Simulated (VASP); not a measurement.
# CeNiAsO (P4/nmm) in VASP: electric field gradients with PBEsol+U

Aim: the electric field gradients of CeNiAsO with PBEsol+U.

Program: VASP 6.6.1. These are calculated values, not measurements. Logs are shortened: lines on timing, memory, paths and dates and some standing lists are left out, and cuts for length are marked.

## (1) The cell of the first run

Symmetry: P4/nmm, No. 129, tetragonal system. Conventional cell: a = 4.015 Å, b = 4.015 Å, c = 7.907 Å, α = 90.00°, β = 90.00°, γ = 90.00°. Within 3.1 Å of Ce (site symmetry 4mm) lie 4 O at 2.35 Å. Ni (site symmetry -4m2) has 4 As at 2.33 Å and 4 Ni at 2.84 Å within 3.1 Å. Within 3.1 Å of As (site symmetry 4mm) lie 4 Ni at 2.33 Å. Within 3.1 Å of O (site symmetry -4m2) lie 4 Ce at 2.35 Å and 4 O at 2.84 Å.

## (2) Electric field gradients, PBEsol+U, collinear spin, ferromagnetic start

Input file INCAR:

```
PREC = Accurate
ENCUT = 520
EDIFF = 1E-8
ISMEAR = -1
SIGMA = 0.05
LREAL = F
LASPH = T
NELM = 200
ALGO = Normal
ISIF = 2
LWAVE = F
LCHARG = F
ISPIN = 2
MAGMOM = 1 1 2 2 0 0 0 0
LORBIT = 11
LMAXMIX = 6
LDAU = T
LDAUTYPE = 2
LDAUL = 3 2 -1 -1
LDAUU = 5 6.2 0 0
LDAUJ = 0 0 0 0
LDAUPRINT = 1
GGA = PS
LEFG = T
NBANDS = 47
GGA_COMPAT = F
```

Input file KPOINTS:

```
regular mesh
0
Gamma
  3 3 2
```

Input file POSCAR:

```
CeNiAsO
1.0
    4.0145370000      0.0000000000      0.0000000000
    0.0000000000      4.0145370000      0.0000000000
    0.0000000000      0.0000000000      7.9072300000
Ce Ni As O
2 2 2 2
Direct
    0.0000000000      0.5000000000      0.8452610000
    0.5000000000      0.0000000000      0.1547390000
    0.0000000000      0.0000000000      0.5000000000
    0.5000000000      0.5000000000      0.5000000000
    0.0000000000      0.5000000000      0.3513680000
    0.5000000000      0.0000000000      0.6486320000
    0.0000000000      0.0000000000      0.0000000000
    0.5000000000      0.5000000000      0.0000000000
```

Potentials or basis: VASP PAW PBE potentials, release 64 (Ce, Ni, As, O).

Launch:

```console
$ cat potpaw_PBE.64/Ce/POTCAR potpaw_PBE.64/Ni/POTCAR potpaw_PBE.64/As/POTCAR potpaw_PBE.64/O/POTCAR > POTCAR
$ mpirun -np 1 vasp_std > vasp.out
```

OUTCAR:

```text
PREC = Accurate
   ENCUT = 520
   EDIFF = 1E-8
   ISMEAR = -1
   LREAL = F
   LASPH = T
   NELM = 200
   ISIF = 2
   ISPIN = 2
   LORBIT = 11
   GGA = PS

 ion  position               nearest neighbor table
   1  0.000  0.500  0.845-   7 2.35   8 2.35   7 2.35   8 2.35
   2  0.500  0.000  0.155-   7 2.35   8 2.35   8 2.35   7 2.35
   3  0.000  0.000  0.500-   5 2.33   6 2.33   5 2.33   6 2.33   4 2.84   4 2.84   4 2.84   4 2.84

   4  0.500  0.500  0.500-   5 2.33   6 2.33   6 2.33   5 2.33   3 2.84   3 2.84   3 2.84   3 2.84

   5  0.000  0.500  0.351-   3 2.33   4 2.33   3 2.33   4 2.33
   6  0.500  0.000  0.649-   3 2.33   4 2.33   4 2.33   3 2.33
   7  0.000  0.000  0.000-   1 2.35   2 2.35   1 2.35   2 2.35
   8  0.500  0.500  0.000-   1 2.35   2 2.35   2 2.35   1 2.35

  LATTYP: Found a simple tetragonal cell.
 ALAT       =     4.0145370000
 C/A-ratio  =     1.9696493020

  Lattice vectors:

 A1 = (   4.0145370000,   0.0000000000,   0.0000000000)
 A2 = (   0.0000000000,   4.0145370000,   0.0000000000)
 A3 = (   0.0000000000,   0.0000000000,   7.9072300000)

Analysis of symmetry for initial positions (statically):
=====================================================================
 Subroutine PRICEL returns:
 Original cell was already a primitive cell.

 Routine SETGRP: Setting up the symmetry group for a
 simple tetragonal supercell.

 Subroutine GETGRP returns: Found 16 space group operations
 (whereof  8 operations were pure point group operations)
 out of a pool of 16 trial point group operations.

The static configuration has the point symmetry D_2d.
 The point group associated with its full space group is D_4h.

Analysis of symmetry for dynamics (positions and initial velocities):
=====================================================================
 Subroutine PRICEL returns:
 Original cell was already a primitive cell.

 Routine SETGRP: Setting up the symmetry group for a
 simple tetragonal supercell.

 Subroutine GETGRP returns: Found 16 space group operations
 (whereof  8 operations were pure point group operations)
 out of a pool of 16 trial point group operations.

The dynamic configuration has the point symmetry D_2d.
 The point group associated with its full space group is D_4h.
[... 916 lines left out ...]
 -----------------------------------------------------------------------------------
      0.00000      2.00727      6.68367         0.000000      0.000000     -0.599701
      2.00727      0.00000      1.22356         0.000000     -0.000000      0.599701
      0.00000      0.00000      3.95362         0.000000     -0.000000      0.000000
      2.00727      2.00727      3.95362        -0.000000      0.000000      0.000000
      0.00000      2.00727      2.77835         0.000000     -0.000000      0.790894
      2.00727      0.00000      5.12888         0.000000      0.000000     -0.790894
      0.00000      0.00000      0.00000         0.000000     -0.000000      0.000000
      2.00727      2.00727      0.00000        -0.000000      0.000000      0.000000
 -----------------------------------------------------------------------------------
    total drift:                                0.000000      0.000000      0.000000

  FREE ENERGIE OF THE ION-ELECTRON SYSTEM (eV)
  ---------------------------------------------------
  free  energy   TOTEN  =       -50.0097564850 eV

  energy  without entropy=      -49.9698990700  energy(sigma->0) =      -49.98982778

 Electric field gradients (V/A^2)
---------------------------------------------------------------------
 ion       V_xx      V_yy      V_zz      V_xy      V_xz      V_yz
---------------------------------------------------------------------
   1     -29.874   -29.874    59.749     0.000     0.000     0.000
   2     -29.874   -29.874    59.749    -0.000    -0.000    -0.000
   3      -9.911    -9.911    19.822    -0.000     0.000     0.000
   4      -9.911    -9.911    19.822     0.000     0.000     0.000
   5     -10.885   -10.885    21.769    -0.000     0.000     0.000
   6     -10.885   -10.885    21.769    -0.000    -0.000     0.000
   7      -1.228    -1.228     2.456    -0.000     0.000     0.000
   8      -1.228    -1.228     2.456    -0.000     0.000     0.000
---------------------------------------------------------------------

 Electric field gradients after diagonalization (V/A^2)
 (convention: |V_zz| > |V_xx| > |V_yy|)
----------------------------------------------------------------------
 ion       V_xx      V_yy      V_zz     asymmetry (V_yy - V_xx)/ V_zz
----------------------------------------------------------------------
   1     -29.874   -29.874    59.749       0.000
   2     -29.874   -29.874    59.749       0.000
   3      -9.911    -9.911    19.822       0.000
   4      -9.911    -9.911    19.822       0.000
   5     -10.885   -10.885    21.769       0.000
   6     -10.885   -10.885    21.769       0.000
   7      -1.228    -1.228     2.456       0.000
   8      -1.228    -1.228     2.456       0.000
----------------------------------------------------------------------

           NMR quadrupolar parameters

 Cq : quadrupolar parameter    Cq=e*Q*V_zz/h
 eta: asymmetry parameters     (V_yy - V_xx)/ V_zz
 Q  : nuclear electric quadrupole moment in mb (millibarn)
----------------------------------------------------------------------
 ion       Cq(MHz)       eta       Q (mb)
----------------------------------------------------------------------
   1       0.144       0.000       1.000
   2       0.144       0.000       1.000
   3       0.048       0.000       1.000
   4       0.048       0.000       1.000
   5       0.053       0.000       1.000
   6       0.053       0.000       1.000
   7       0.006       0.000       1.000
   8       0.006       0.000       1.000
----------------------------------------------------------------------

 total charge

# of ion       s       p       d       f       tot
--------------------------------------------------
    1        2.002   5.754   0.880   0.818   9.454
    2        2.002   5.754   0.880   0.818   9.454
    3        0.420   0.473   8.811   0.000   9.704
    4        0.420   0.473   8.811   0.000   9.704
    5        1.203   1.541   0.067   0.000   2.811
    6        1.203   1.541   0.067   0.000   2.811
    7        1.565   3.444   0.000   0.000   5.009
    8        1.565   3.444   0.000   0.000   5.009
--------------------------------------------------
tot         10.380  22.425  19.517   1.637  53.958

 magnetization (x)

# of ion       s       p       d       f       tot
--------------------------------------------------
    1       -0.000  -0.001   0.003   0.113   0.115
    2       -0.000  -0.001   0.003   0.113   0.115
    3       -0.001  -0.003  -0.003   0.000  -0.007
    4       -0.001  -0.003  -0.003   0.000  -0.007
    5       -0.001  -0.007   0.000   0.000  -0.007
    6       -0.001  -0.007   0.000   0.000  -0.007
    7       -0.000  -0.009   0.000   0.000  -0.009
    8       -0.000  -0.009   0.000   0.000  -0.009
--------------------------------------------------
tot         -0.004  -0.040  -0.000   0.226   0.182
```

OSZICAR:

```text
N       E                     dE             d eps       ncg     rms          rms(c)
DAV:   1     0.681223043515E+03    0.68122E+03   -0.27022E+04  1128   0.171E+03
DAV:   2     0.112817457426E+03   -0.56841E+03   -0.50503E+03  1207   0.357E+02
DAV:   3    -0.433891209727E+02   -0.15621E+03   -0.15011E+03  1493   0.181E+02
[... 24 lines left out ...]
DAV:  28    -0.500097563429E+02   -0.50260E-06   -0.49501E-06  1857   0.168E-02    0.598E-03
DAV:  29    -0.500097565320E+02   -0.18914E-06   -0.26787E-06  1776   0.108E-02    0.248E-03
DAV:  30    -0.500097565355E+02   -0.34715E-08   -0.41695E-07  1661   0.334E-03    0.179E-03
DAV:  31    -0.500097565047E+02    0.30764E-07   -0.71706E-08  1746   0.127E-03    0.915E-04
DAV:  32    -0.500097564817E+02    0.23017E-07   -0.13332E-08  1001   0.681E-04    0.635E-04
DAV:  33    -0.500097564850E+02   -0.32805E-08   -0.10391E-08  1080   0.932E-04
   1 F= -.50009756E+02 E0= -.49989828E+02  d E =-.398574E-01  mag=     0.1822
```

stdout:

```text
POSCAR found type information on POSCAR CeNiAsO
 POSCAR found :  4 types and       8 ions
 scaLAPACK will be used
 -----------------------------------------------------------------------------
|                                                                             |
|                                                                             |
|     You enforced a specific xc type in the INCAR file but a different       |
|     I HOPE YOU KNOW WHAT YOU ARE DOING!                                     |
|                                                                             |
 -----------------------------------------------------------------------------

 LDA part: xc-table for (Slater+PW92), standard interpolation
 POSCAR, INCAR and KPOINTS ok, starting setup
 FFT: planning ... GRIDC
 FFT: planning ... GRID_SOFT
 FFT: planning ... GRID
 WAVECAR not read
 entering main loop
ion   1

ion   2

ion   3

ion   4

ion   5

ion   6

ion   7

ion   8
```

Wall time 4.3 min (1 thread of Intel Xeon 8481C, shared host); peak memory 0.31 GiB.

What came out:

```
Free energy                                           : -50.0098 eV
Pressure                                              : -7.0 GPa
Largest force                                         : 0.791 eV/Å
Net moment                                            : 0.18 μB per cell
Site moments                                          : Ce +0.12; Ni -0.01; As -0.01; O -0.01 μB
Largest electric field gradient by atom               : Ce +59.7; Ni +19.8; As +21.8; O +2.5 V/Å²
Valence electrons inside the program's atomic spheres : Ce 9.45; Ni 9.70; As 2.81; O 5.01
```

Forces on the atoms (eV/Å):
```
Ce   0.000  0.000 -0.600
Ce   0.000  0.000  0.600
Ni   0.000  0.000  0.000
Ni   0.000  0.000  0.000
As   0.000  0.000  0.791
As   0.000  0.000 -0.791
O    0.000  0.000  0.000
O    0.000  0.000  0.000
```

Stress tensor (GPa, compression positive):
```
-7.08  0.00  0.00
 0.00 -7.08  0.00
 0.00  0.00 -6.85
```

Levels at points of the mesh, in eV from the Fermi level:
Spin up:
| k point | band 28 | band 29 | band 30 | band 31 | band 32 | band 33 | band 34 | band 35 | band 36 | band 37 |
| --- | --- | --- | --- | --- | --- | --- | --- | --- | --- | --- |
| (0.00, 0.00, 0.00) | -1.62 | -1.58 | -1.31 | -1.31 | -0.02 | 0.05 | 0.05 | 0.28 | 0.52 | 0.80 |
| (0.00, 0.00, 0.50) | -1.62 | -1.28 | -1.25 | -1.25 | -0.11 | 0.04 | 0.08 | 0.28 | 0.32 | 0.64 |
Spin down:
```tsv
k point	band 29	band 30	band 31	band 32	band 33	band 34	band 35	band 36
(0.00, 0.00, 0.00)	-1.58	-1.30	-1.30	-0.03	0.03	0.57	0.80	0.85
(0.00, 0.00, 0.50)	-1.29	-1.25	-1.25	-0.12	0.06	0.36	0.69	0.69
```

Electric field gradients, principal values (V/Å²):
| atom | least | middle | greatest (by size) |
| --- | --- | --- | --- |
| 1 Ce | -29.874 | -29.874 | 59.749 |
| 2 Ce | -29.874 | -29.874 | 59.749 |
| 3 Ni | -9.911 | -9.911 | 19.822 |
| 4 Ni | -9.911 | -9.911 | 19.822 |
| 5 As | -10.885 | -10.885 | 21.769 |
| 6 As | -10.885 | -10.885 | 21.769 |
| 7 O | -1.228 | -1.228 | 2.456 |
| 8 O | -1.228 | -1.228 | 2.456 |

Eigenvalues of the final occupation matrices:
| site | spin | trace | eigenvalues |
| --- | --- | --- | --- |
| site 1 f | 1 | 0.47 | 0.02 0.02 0.03 0.03 0.05 0.15 0.18 |
| site 1 f | 2 | 0.36 | 0.02 0.02 0.02 0.02 0.03 0.05 0.19 |
| site 2 f | 1 | 0.47 | 0.02 0.02 0.03 0.03 0.05 0.15 0.18 |
| site 2 f | 2 | 0.36 | 0.02 0.02 0.02 0.02 0.03 0.05 0.19 |
| site 3 d | 1 | 4.42 | 0.84 0.87 0.87 0.91 0.93 |
| site 3 d | 2 | 4.43 | 0.85 0.86 0.86 0.92 0.94 |
| site 4 d | 1 | 4.42 | 0.84 0.87 0.87 0.91 0.93 |
| site 4 d | 2 | 4.43 | 0.85 0.86 0.86 0.92 0.94 |

Caveat: the k points lie up to 0.52 Å⁻¹ apart; the magnetic or orbital state may not be the lowest; without QUAD_EFG the Cq values of the log hold for a quadrupole moment of 1 mb, not for the nuclei; the PAW data sets were made with another functional, which shifts forces and pressure a little; spin-orbit coupling is left out, which moves the levels of the heavy elements.
